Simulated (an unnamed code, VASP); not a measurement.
# One calculation of Ba, two programs

```xyz
2
Lattice="3.5749 -2.5372 0.0000 3.5749 2.5372 0.0000 0.0000 0.0000 7.1820" Properties=species:S:1:pos:R:3 pbc="T T T"
Ba    3.5749   -1.2687    1.7955
Ba    3.5749    1.2687    5.3865
```

Alike in both runs: functional r2SCAN; k mesh 10 × 10 × 6; occupations gaussian, width 0.1 eV; no spin polarisation.

The unnamed code relaxed the structure, and its values are those at the end. VASP's run is a single point on that final structure, the one shown.

```csv
,VASP,unnamed code
version,VASP 6.6.1,unnamed code
potentials or method,"VASP PAW PBE potentials, release 64 (Ba_sv)","scalar-relativistic, plane waves, PAW"
plane-wave cutoff (eV),520,500
valence electrons in the cell,20,20
```

The unnamed code gave:

* gap on the k mesh at the Fermi level (eV): none
* pressure (GPa): 0.0

Task: Which values does VASP return?

Result: gap on the k mesh at the Fermi level (eV): none; pressure (GPa): 0.1.

VASP's potentials were made for PBE, not for r2SCAN. A gap of «none» marks a metal or a gap that the smearing closes.

Spin-orbit coupling is off throughout.
